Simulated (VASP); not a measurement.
# Mg (Fm-3m) in VASP: notebook

Runs on Mg. Level: LDA. Tasks: single point.

Everything below comes from runs of VASP 6.6.1. Logs are shortened: lines on timing, memory, paths and dates and some standing lists are left out, and cuts for length are marked.

### Step 1. The cell of the first run

Symmetry: Fm-3m, No. 225, cubic system. Conventional cell: a = 4.466 Å, b = 4.466 Å, c = 4.466 Å, α = 90.00°, β = 90.00°, γ = 90.00°. Within 4.2 Å of Mg (site symmetry m-3m) lie 12 Mg at 3.16 Å.

This isn't the form of Mg at room conditions, which is hcp.

### Step 2. Single point, LDA

File INCAR:

```
ALGO = Normal
EDIFF = 1E-6
ENCUT = 600
GGA = CA
GGA_COMPAT = F
ISIF = 2
ISMEAR = -1
LASPH = T
LCHARG = F
LREAL = F
LWAVE = F
NBANDS = 7
NELM = 120
PREC = Accurate
SIGMA = 0.05
```

File KPOINTS:

```
k-points
0
Gamma
  15 15 15
```

File POSCAR:

```
Mg
1.0
    0.0000000000      2.2330145956      2.2330145956
    2.2330145956      0.0000000000      2.2330145956
    2.2330145956      2.2330145956      0.0000000000
Mg
1
Direct
    0.0000000000      0.0000000000      0.0000000000
```

Potentials or basis: VASP PAW LDA potentials, release 64 (Mg).

Command:

```sh
> cat potpaw_LDA.64/Mg/POTCAR > POTCAR
> mpirun -np 1 vasp_std > vasp.out
```

OUTCAR:

```text
EDIFF = 1E-6
   ENCUT = 600
   GGA = CA
   ISIF = 2
   ISMEAR = -1
   LASPH = T
   LREAL = F
   NELM = 120
   PREC = Accurate

 ion  position               nearest neighbor table
   1  0.000  0.000  0.000-

  LATTYP: Found a face centered cubic cell.
 ALAT       =     4.4660291912

  Lattice vectors:

 A1 = (   0.0000000000,   2.2330145956,   2.2330145956)
 A2 = (   2.2330145956,   0.0000000000,   2.2330145956)
 A3 = (   2.2330145956,   2.2330145956,   0.0000000000)

Analysis of symmetry for initial positions (statically):
=====================================================================
 Subroutine PRICEL returns:
 Original cell was already a primitive cell.

 Routine SETGRP: Setting up the symmetry group for a
 face centered cubic supercell.

 Subroutine GETGRP returns: Found 48 space group operations
 (whereof 48 operations were pure point group operations)
 out of a pool of 48 trial point group operations.

The static configuration has the point symmetry O_h .

Analysis of symmetry for dynamics (positions and initial velocities):
=====================================================================
 Subroutine PRICEL returns:
 Original cell was already a primitive cell.

 Routine SETGRP: Setting up the symmetry group for a
 face centered cubic supercell.

 Subroutine GETGRP returns: Found 48 space group operations
 (whereof 48 operations were pure point group operations)
 out of a pool of 48 trial point group operations.

The dynamic configuration has the point symmetry O_h .

 Subroutine INISYM returns: Found 48 space group operations
 (whereof 48 operations are pure point group operations),
 and found     1 'primitive' translations

----------------------------------------------------------------------------------------

                                     Primitive cell

  volume of cell :      22.2692

  direct lattice vectors                    reciprocal lattice vectors
     0.000000000  2.233014596  2.233014596    -0.223912553  0.223912553  0.223912553
     2.233014596  0.000000000  2.233014596     0.223912553 -0.223912553  0.223912553
     2.233014596  2.233014596  0.000000000     0.223912553  0.223912553 -0.223912553

  length of vectors
     3.157959526  3.157959526  3.157959526     0.387827919  0.387827919  0.387827919

  position of ions in fractional coordinates (direct lattice)
     0.000000000  0.000000000  0.000000000

  ion indices of the primitive-cell ions
   primitive index   ion index
                 1           1

[... 71 lines left out ...]
   EDIFF  = 0.1E-05   stopping-criterion for ELM
   LREAL  =      F    real-space projection
   EDIFFG = 0.1E-04   stopping-criterion for IOM
   NSW    =      0    number of steps for IOM
   IBRION =     -1    ionic relax: 0-MD 1-quasi-New 2-CG
   NFREE  =      0    steps in history (QN), initial steepest desc. (CG)
   ISIF   =      2    stress and relaxation
   ISYM   =      2    0-nonsym 1-usesym 2-fastsym
   POTIM  = 0.5000    time-step for ionic-motion
   TEBEG  =    0.0;   TEEND  =   0.0 temperature during run
   PSTRESS=    0.0 pullay stress
   NELECT =       2.0000    total number of electrons
   NUPDOWN=      -1.0000    fix difference up-down
   EMIN   =  10.00;   EMAX   =-10.00  energy-range for DOS
   EFERMI =   0.00;   METHOD = LEGACY
   ISMEAR =    -1;   SIGMA  =   0.05  broadening in eV -4-tet -1-fermi 0-gaus
   EFERMI_NEDOS =   21; number of points for ismear=-14 and -15
   IALGO  =     38    algorithm
   IMIX   =      4    mixing-type and parameters
     AMIX     =   0.40;   BMIX     =  1.00
     AMIX_MAG =   1.60;   BMIX_MAG =  1.00
  volume/ion in A,a.u.               =      22.27       150.28
  Fermi-wavevector in a.u.,A,eV,Ry     =   0.733134  1.385422  7.312931  0.537485
  Thomas-Fermi vector in A             =   1.825768
   LORBIT       =      0    0 simple, 1 ext, 2 COOP (PROOUT), +10 PAW based schemes
   GGA     = CA    functional components
   LHFCALC =     F    Hartree Fock is set to
   AEXX    =    0.0000 exact exchange contribution
   IVDW    =     0    specifies the selected vdW correction
   LEPSILON=     F    determine dielectric tensor
   LRPA    =     F    only Hartree local field effects (RPA)
 non-spin polarized calculation
  energy-cutoff  :      600.00
  volume of cell :       22.27
 maximum number of plane-waves:       756
 NGX is ok and might be reduce to    28

 number of electron       2.0000000 magnetization

 Free energy of the ion-electron system (eV)
  ---------------------------------------------------
  ext. energy  EPLUGINS =         0.00000000
  ---------------------------------------------------
  free energy    TOTEN  =        -1.79523909 eV

  energy without entropy =       -1.79113583  energy(sigma->0) =       -1.79318746

 E-fermi :   2.5850     XC(G=0):  -8.7787

 val. band max:        2.5085664095   @ k =  -0.4000   0.2667   0.0667
 cond. band min:       2.6012684377   @ k =  -0.3333   0.4000   0.2000
 fundamental gap:      0.0927020282
 Fermi energy:         2.5850363367

 k-point     1 :       0.0000    0.0000    0.0000
  band No.  band energies     occupation
      1      -4.4228      2.00000
      2      15.1080      0.00000
      3      15.1080      0.00000
      4      15.1080      0.00000
      5      17.0690      0.00000
      6      17.0690      0.00000
      7      17.0690      0.00000
[... 221 lines left out ...]
 k-point    24 :       0.2000    0.1333    0.0000
  band No.  band energies     occupation
      1      -3.5202      2.00000
      2      10.8232      0.00000
      3      12.4674      0.00000
      4      13.1689      0.00000
      5      14.9860      0.00000
      6      16.0966      0.00000
      7      20.2291      0.00000

 [... further k-points ...]

------------------------ aborting loop because EDIFF is reached ----------------------------------------

  FORCE on cell =-STRESS in cart. coord.  units (eV):
  Direction    XX          YY          ZZ          XY          YZ          ZX
  --------------------------------------------------------------------------------------
  -------------------------------------------------------------------------------------
  Total       -0.1613456     -0.1613456     -0.1613456     -0.0000000      0.0000000      0.0000000
  in kB      -11.6081499    -11.6081499    -11.6081499     -0.0000000      0.0000000      0.0000000
  external PRESSURE =     -11.6081499 kB  Pullay stress =       0.0000000 kB

 VOLUME and BASIS-vectors are now :
 -----------------------------------------------------------------------------
  energy-cutoff  :      600.00
  volume of cell :       22.27
      direct lattice vectors                 reciprocal lattice vectors
     0.000000000  2.233014596  2.233014596    -0.223912553  0.223912553  0.223912553
     2.233014596  0.000000000  2.233014596     0.223912553 -0.223912553  0.223912553
     2.233014596  2.233014596  0.000000000     0.223912553  0.223912553 -0.223912553

 POSITION                                       TOTAL-FORCE (eV/Angst)
 -----------------------------------------------------------------------------------
      0.00000      0.00000      0.00000        -0.000000      0.000000      0.000000
 -----------------------------------------------------------------------------------
    total drift:                                0.000000     -0.000000     -0.000000

  FREE ENERGIE OF THE ION-ELECTRON SYSTEM (eV)
  ---------------------------------------------------
  free  energy   TOTEN  =        -1.7952390941 eV

  energy  without entropy=       -1.7911358341  energy(sigma->0) =       -1.79318746
```

OSZICAR:

```text
N       E                     dE             d eps       ncg     rms          rms(c)
DAV:   1    -0.108302374451E+01   -0.10830E+01   -0.84722E+02  1778   0.218E+02
DAV:   2    -0.180313742481E+01   -0.72011E+00   -0.70061E+00  2170   0.117E+01
DAV:   3    -0.180572168693E+01   -0.25843E-02   -0.25835E-02  2394   0.798E-01
DAV:   4    -0.180572417278E+01   -0.24859E-05   -0.24858E-05  2359   0.191E-02
DAV:   5    -0.180572417371E+01   -0.92714E-09   -0.96584E-09  2387   0.311E-04    0.639E-01
DAV:   6    -0.179981801924E+01    0.59062E-02   -0.48867E-04  2247   0.955E-02    0.405E-01
DAV:   7    -0.179524232662E+01    0.45757E-02   -0.16910E-03  2149   0.174E-01    0.214E-02
DAV:   8    -0.179523944047E+01    0.28861E-05   -0.89662E-06  2443   0.160E-02    0.460E-03
DAV:   9    -0.179523909411E+01    0.34637E-06   -0.23800E-07  2247   0.206E-03
   1 F= -.17952391E+01 E0= -.17931875E+01  d E =-.410326E-02
```

It took 22 s on 1 thread of Intel Xeon 8481C, shared host; peak memory 0.15 GiB.

Results:

```
Free energy            : -1.7952 eV
Pressure               : -1.2 GPa
Band gap on the k mesh : zero (bands 1 and 2 overlap by 2.27 eV)
```

Levels at points of the mesh, in eV from the Fermi level:
| k point | band 1 | band 2 | band 3 | band 4 | band 5 | band 6 |
| --- | --- | --- | --- | --- | --- | --- |
| (0.00, 0.00, 0.00) | -7.01 | 12.52 | 12.52 | 12.52 | 14.48 | 14.48 |

### Step 3. Single point, LDA

File INCAR:

```
SYSTEM = Mg
PREC = Accurate
ENCUT = 600
EDIFF = 1E-6
ISMEAR = -1
SIGMA = 0.05
LREAL = .FALSE.
LASPH = .TRUE.
NELM = 120
ALGO = Normal
ISIF = 2
LWAVE = .FALSE.
LCHARG = .FALSE.
GGA = CA
NBANDS = 7
GGA_COMPAT = .FALSE.
```

File KPOINTS:

```
Automatic mesh
0
G
  15 15 15
  0 0 0
```

POSCAR is that of step 2.

Potentials or basis: VASP PAW LDA potentials, release 64 (Mg).

Command:

```sh
> cat potpaw_LDA.64/Mg/POTCAR > POTCAR
> mpirun -np 1 vasp_std > vasp.out
```

It took 24 s on 1 thread of Intel Xeon 8481C, shared host; peak memory 0.15 GiB.

The run converged. Its results:

```yaml
Free_energy: -1.7952 eV
Pressure: -1.2 GPa
Band_gap_on_the_k_mesh: zero (bands 1 and 2 overlap by 2.27 eV)
```

Levels at points of the mesh, in eV from the Fermi level:
| k point | band 1 | band 2 | band 3 | band 4 | band 5 |
| --- | --- | --- | --- | --- | --- |
| (0.00, 0.00, 0.00) | -7.01 | 12.52 | 12.52 | 12.52 | 14.48 |

The gap in the log of VASP goes by the Fermi energy; the results here count the filled bands.